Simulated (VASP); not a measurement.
# Zn2CdN2 (P1) in VASP: single point with LDA

Aim: the single point of Zn2CdN2 with LDA.

Program: VASP 6.6.1. These are calculated values, not measurements. Logs are shortened: lines on timing, memory, paths and dates and some standing lists are left out, and cuts for length are marked.

### 1 The cell of the first run

The typed cell holds 5 atoms: a = 3.488 Å, b = 3.505 Å, c = 6.211 Å, α = 90.12°, β = 88.41°, γ = 119.92°.

### 2 Single point, LDA

Contents of INCAR:

```
SYSTEM = Zn2CdN2
ALGO = Normal
EDIFF = 1E-6
ENCUT = 600
GGA_COMPAT = .False.
ISIF = 2
ISMEAR = -1
LASPH = .True.
LCHARG = .False.
LREAL = .False.
LWAVE = .False.
NBANDS = 31
NELM = 120
PREC = Accurate
SIGMA = 0.05
```

Contents of KPOINTS:

```
k-points
0
Gamma
  4 4 2
  0 0 0
```

Contents of POSCAR:

```
Zn2CdN2
1.0
    3.4873700000     -0.0025200000      0.0485400000
   -1.7458600000      3.0388300000     -0.0038300000
    0.0855200000      0.0415900000      6.2102800000
Zn Cd N
2 1 2
Direct
    0.6643700000      0.3277800000      0.1546100000
    0.3353500000      0.6698100000      0.8531100000
    0.0070410164      0.9936142983      0.5005641189
    0.6633400000      0.3345400000      0.7678200000
    0.3327700000      0.6738200000      0.2314000000
```

Potentials or basis: VASP PAW LDA potentials, release 64 (Zn, Cd, N).

The run is started by

```
> cat potpaw_LDA.64/Zn/POTCAR potpaw_LDA.64/Cd/POTCAR potpaw_LDA.64/N/POTCAR > POTCAR
> mpirun -np 1 vasp_std > vasp.out
```

OUTCAR:

```text
SYSTEM = Zn2CdN2
   EDIFF = 1E-6
   ENCUT = 600
   ISIF = 2
   ISMEAR = -1
   LASPH = .True.
   LREAL = .False.
   NELM = 120
   PREC = Accurate

 ion  position               nearest neighbor table
   1  0.664  0.328  0.155-   5 2.04   5 2.09   5 2.10   4 2.40   2 2.72   2 2.76   2 2.79   3 2.88
                             3 2.97   3 2.99
   2  0.335  0.670  0.853-   4 2.07   4 2.08   4 2.12   5 2.35   1 2.72   1 2.76   1 2.79   3 2.94
                             3 2.97   3 3.02
   3  0.007  0.994  0.501-   5 2.55   4 2.58   4 2.63   4 2.63   5 2.64   5 2.68   1 2.88   2 2.94
                             1 2.97   2 2.97   1 2.99   2 3.02
   4  0.663  0.335  0.768-   2 2.07   2 2.08   2 2.12   1 2.40   3 2.58   3 2.63   3 2.63
   5  0.333  0.674  0.231-   1 2.04   1 2.09   1 2.10   2 2.35   3 2.55   3 2.64   3 2.68

  LATTYP: Found a triclinic cell.
 ALAT       =     3.4877087033
 B/A-ratio  =     1.0048557089
 C/A-ratio  =     1.7808276392
 COS(alpha) =     0.0021457060
 COS(beta)  =     0.0276787413
 COS(gamma) =     0.4987494950

  Lattice vectors:

 A1 = (  -3.4873700000,   0.0025200000,  -0.0485400000)
 A2 = (  -1.7458600000,   3.0388300000,  -0.0038300000)
 A3 = (  -0.0855200000,  -0.0415900000,  -6.2102800000)

Analysis of symmetry for initial positions (statically):
=====================================================================
 Subroutine PRICEL returns:
 Original cell was already a primitive cell.

 Routine SETGRP: Setting up the symmetry group for a
 triclinic supercell.

 Subroutine GETGRP returns: Found  1 space group operations
 (whereof  1 operations were pure point group operations)
 out of a pool of  2 trial point group operations.

The static configuration has the point symmetry C_1 .

Analysis of symmetry for dynamics (positions and initial velocities):
=====================================================================
 Subroutine PRICEL returns:
 Original cell was already a primitive cell.

 Routine SETGRP: Setting up the symmetry group for a
 triclinic supercell.

 Subroutine GETGRP returns: Found  1 space group operations
 (whereof  1 operations were pure point group operations)
 out of a pool of  2 trial point group operations.

The dynamic configuration has the point symmetry C_1 .

 Subroutine INISYM returns: Found  1 space group operations
 (whereof  1 operations are pure point group operations),
 and found     1 'primitive' translations

----------------------------------------------------------------------------------------

                                     Primitive cell

  volume of cell :      65.7707

  direct lattice vectors                    reciprocal lattice vectors
     3.487370000 -0.002520000  0.048540000     0.286938522  0.164844735 -0.005055307
    -1.745860000  3.038830000 -0.003830000     0.000268641  0.329225574 -0.002208510
     0.085520000  0.041590000  6.210280000    -0.002242567 -0.001085399  0.161061486

  length of vectors
     3.487708703  3.504644002  6.211008056     0.330957789  0.329233091  0.161080755

  position of ions in fractional coordinates (direct lattice)
     0.664370000  0.327780000  0.154610000
     0.335350000  0.669810000  0.853110000
     0.007041016  0.993614298  0.500564119
     0.663340000  0.334540000  0.767820000
     0.332770000  0.673820000  0.231400000

  ion indices of the primitive-cell ions
   primitive index   ion index
                 1           1
                 2           2
                 3           3
                 4           4
                 5           5

----------------------------------------------------------------------------------------

 KPOINTS: k-points

Automatic generation of k-mesh.
 Grid dimensions read from file:
 generate k-points for:    4    4    2

 Generating k-lattice:

  Cartesian coordinates                     Fractional coordinates (reciprocal lattice)
     0.071734630  0.041211184 -0.001263827     0.250000000  0.000000000  0.000000000
     0.000067160  0.082306393 -0.000552128     0.000000000  0.250000000 -0.000000000
    -0.001121283 -0.000542699  0.080530743     0.000000000  0.000000000  0.500000000

  Length of vectors
     0.082739447  0.082308273  0.080540377

  Shift w.r.t. Gamma in fractional coordinates (k-lattice)
     0.000000000  0.000000000  0.000000000

 Subroutine IBZKPT returns following result:
 ===========================================

 Found     20 irreducible k-points:

 Following reciprocal coordinates:
            Coordinates               Weight
  0.000000  0.000000  0.000000      1.000000
  0.250000 -0.000000  0.000000      2.000000
  0.500000 -0.000000  0.000000      1.000000
  0.000000  0.250000  0.000000      2.000000
  0.250000  0.250000 -0.000000      2.000000
  0.500000  0.250000  0.000000      2.000000
[... 12 lines left out ...]
  0.250000  0.500000  0.500000      2.000000
  0.500000  0.500000  0.500000      1.000000
   k-points           NKPTS =     20   k-points in BZ     NKDIM =     20   number of bands    NBANDS=     31
   number of dos      NEDOS =    301   number of ions     NIONS =      5
   total plane-waves  NPLWV =  39200
   dimension x,y,z NGX =    28 NGY =   28 NGZ =   50
   dimension x,y,z NGXF=    56 NGYF=   56 NGZF=  100
   ions per type =               2   1   2
   NGX,Y,Z   is equivalent  to a cutoff of  13.35, 13.28, 13.38 a.u.
   NGXF,Y,Z  is equivalent  to a cutoff of  26.69, 26.56, 26.77 a.u.
 SYSTEM =  Zn2CdN2
   PREC   = accura    normal or accurate (medium, high low for compatibility)
   ISTART =      0    job   : 0-new  1-cont  2-samecut
   ICHARG =      2    charge: 1-file 2-atom 10-const
   ISPIN  =      1    spin polarized calculation?
   LNONCOLLINEAR =      F non collinear calculations
   LSORBIT =      F    spin-orbit coupling
   LASPH  =      T    aspherical Exc in radial PAW
   ENCUT  =  600.0 eV  44.10 Ry    6.64 a.u.   6.97  7.00 12.40*2*pi/ulx,y,z
   NELM   =    120;   NELMIN=  2; NELMDL= -5     # of ELM steps
   EDIFF  = 0.1E-05   stopping-criterion for ELM
   LREAL  =      F    real-space projection
   EDIFFG = 0.1E-04   stopping-criterion for IOM
   NSW    =      0    number of steps for IOM
   IBRION =     -1    ionic relax: 0-MD 1-quasi-New 2-CG
   NFREE  =      0    steps in history (QN), initial steepest desc. (CG)
   ISIF   =      2    stress and relaxation
   ISYM   =      2    0-nonsym 1-usesym 2-fastsym
   POTIM  = 0.5000    time-step for ionic-motion
   TEBEG  =    0.0;   TEEND  =   0.0 temperature during run
   PSTRESS=    0.0 pullay stress
   NELECT =      46.0000    total number of electrons
   NUPDOWN=      -1.0000    fix difference up-down
   EMIN   =  10.00;   EMAX   =-10.00  energy-range for DOS
   EFERMI =   0.00;   METHOD = LEGACY
   ISMEAR =    -1;   SIGMA  =   0.05  broadening in eV -4-tet -1-fermi 0-gaus
   EFERMI_NEDOS =   21; number of points for ismear=-14 and -15
   IALGO  =     38    algorithm
   IMIX   =      4    mixing-type and parameters
     AMIX     =   0.40;   BMIX     =  1.00
     AMIX_MAG =   1.60;   BMIX_MAG =  1.00
  volume/ion in A,a.u.               =      13.15        88.77
  Fermi-wavevector in a.u.,A,eV,Ry     =   1.453171  2.746095 28.731493  2.111705
  Thomas-Fermi vector in A             =   2.570468
   LORBIT       =      0    0 simple, 1 ext, 2 COOP (PROOUT), +10 PAW based schemes
   GGA     = CA    functional components
   LHFCALC =     F    Hartree Fock is set to
   AEXX    =    0.0000 exact exchange contribution
   IVDW    =     0    specifies the selected vdW correction
   LEPSILON=     F    determine dielectric tensor
   LRPA    =     F    only Hartree local field effects (RPA)
 non-spin polarized calculation
  energy-cutoff  :      600.00
  volume of cell :       65.77
 maximum number of plane-waves:      2211
   NGX = 13   NGY = 13   NGZ = 25

 number of electron      45.9999998 magnetization

 Free energy of the ion-electron system (eV)
  ---------------------------------------------------
  ext. energy  EPLUGINS =         0.00000000
  ---------------------------------------------------
  free energy    TOTEN  =       -21.95585030 eV

  energy without entropy =      -21.95106819  energy(sigma->0) =      -21.95345925

 E-fermi :   2.5469     XC(G=0): -11.8487

 val. band max:        2.5041395235   @ k =   0.0000   0.0000   0.5000
 cond. band min:       2.5751952570   @ k =   0.0000   0.0000   0.5000
 fundamental gap:      0.0710557335
 Fermi energy:         2.5468944711

 k-point     1 :       0.0000    0.0000    0.0000
  band No.  band energies     occupation
      1     -11.9178      2.00000
      2     -10.9400      2.00000
      3      -5.9146      2.00000
      4      -5.7744      2.00000
      5      -5.7516      2.00000
      6      -5.5998      2.00000
[... 23 lines left out ...]
     30      12.0466      0.00000
     31      12.4193      0.00000

 k-point     2 :       0.2500   -0.0000    0.0000
  band No.  band energies     occupation
      1     -11.4272      2.00000
      2     -10.7400      2.00000
      3      -5.8764      2.00000
      4      -5.7558      2.00000
      5      -5.6612      2.00000
      6      -5.6010      2.00000
[... 23 lines left out ...]
     30      11.8073      0.00000
     31      12.1498      0.00000

 k-point     3 :       0.5000   -0.0000    0.0000
  band No.  band energies     occupation
      1     -10.7701      2.00000
      2     -10.6026      2.00000
      3      -6.0809      2.00000
      4      -5.7674      2.00000
      5      -5.7246      2.00000
      6      -5.5041      2.00000
[... 23 lines left out ...]
     30      10.8085      0.00000
     31      12.8197      0.00000

 k-point     4 :       0.0000    0.2500    0.0000
  band No.  band energies     occupation
      1     -11.4220      2.00000
      2     -10.7432      2.00000
      3      -5.8915      2.00000
      4      -5.7615      2.00000
      5      -5.6633      2.00000
      6      -5.5863      2.00000
[... 499 lines left out ...]
     30      11.4127      0.00000
     31      11.9016      0.00000

 k-point    19 :       0.2500    0.5000    0.5000
  band No.  band energies     occupation
      1     -10.8060      2.00000
      2     -10.5589      2.00000
      3      -5.8733      2.00000
      4      -5.8212      2.00000
      5      -5.6511      2.00000
      6      -5.5582      2.00000
[... 23 lines left out ...]
     30      10.4444      0.00000
     31      12.5444      0.00000

 k-point    20 :       0.5000    0.5000    0.5000
  band No.  band energies     occupation
      1     -10.8347      2.00000
      2     -10.5067      2.00000
      3      -6.0998      2.00000
      4      -5.7537      2.00000
      5      -5.6874      2.00000
      6      -5.5211      2.00000
[... 23 lines left out ...]
     30      11.3122      0.00000
     31      11.8670      0.00000

------------------------ aborting loop because EDIFF is reached ----------------------------------------

  FORCE on cell =-STRESS in cart. coord.  units (eV):
  Direction    XX          YY          ZZ          XY          YZ          ZX
  --------------------------------------------------------------------------------------
  -------------------------------------------------------------------------------------
  Total       -5.8318088     -5.9316053     -5.3206076      0.2357562     -0.3297010     -0.3081144
  in kB     -142.0631572   -144.4942064   -129.6102713      5.7430340     -8.0315342     -7.5056830
  external PRESSURE =    -138.7225449 kB  Pullay stress =       0.0000000 kB

 VOLUME and BASIS-vectors are now :
 -----------------------------------------------------------------------------
  energy-cutoff  :      600.00
  volume of cell :       65.77
      direct lattice vectors                 reciprocal lattice vectors
     3.487370000 -0.002520000  0.048540000     0.286938522  0.164844735 -0.005055307
    -1.745860000  3.038830000 -0.003830000     0.000268641  0.329225574 -0.002208510
     0.085520000  0.041590000  6.210280000    -0.002242567 -0.001085399  0.161061486

 POSITION                                       TOTAL-FORCE (eV/Angst)
 -----------------------------------------------------------------------------------
      1.75787      1.00082      0.99116         0.005506      0.206394     -0.026381
      0.07305      2.07007      5.31176        -0.079181     -0.044124     -0.098095
     -1.66735      3.04023      3.10518        -0.002991     -0.017054      0.145735
      1.79492      1.04687      4.79929         0.146040      0.052235      0.142822
      0.00389      2.05641      1.45063        -0.069374     -0.197451     -0.164080
 -----------------------------------------------------------------------------------
    total drift:                               -0.000165      0.000410     -0.001608

  FREE ENERGIE OF THE ION-ELECTRON SYSTEM (eV)
  ---------------------------------------------------
  free  energy   TOTEN  =       -21.9558502996 eV

  energy  without entropy=      -21.9510681943  energy(sigma->0) =      -21.95345925
```

Run time: 45 s. Hardware: 1 thread of Intel Xeon (Emerald Rapids), shared host; peak memory 0.19 GiB.

Results:

* Free energy: -21.9559 eV
* Pressure: -13.9 GPa
* Largest force: 0.266 eV/Å
* Band gap on the k mesh: zero (bands 23 and 24 overlap by 0.17 eV)

Forces in eV/Å, atoms in the order of the input:
```
Zn   0.006  0.206 -0.026
Zn  -0.079 -0.044 -0.098
Cd  -0.003 -0.017  0.146
N    0.146  0.052  0.143
N   -0.069 -0.197 -0.164
```

Stress tensor (GPa, compression positive):
```
-14.21   0.57  -0.75
  0.57 -14.45  -0.80
 -0.75  -0.80 -12.96
```

Caveat: the k points lie up to 0.52 Å⁻¹ apart; semilocal functionals underestimate gaps, and a narrow one can read as zero.

The gap in the log of VASP goes by the Fermi energy; the results here count the filled bands.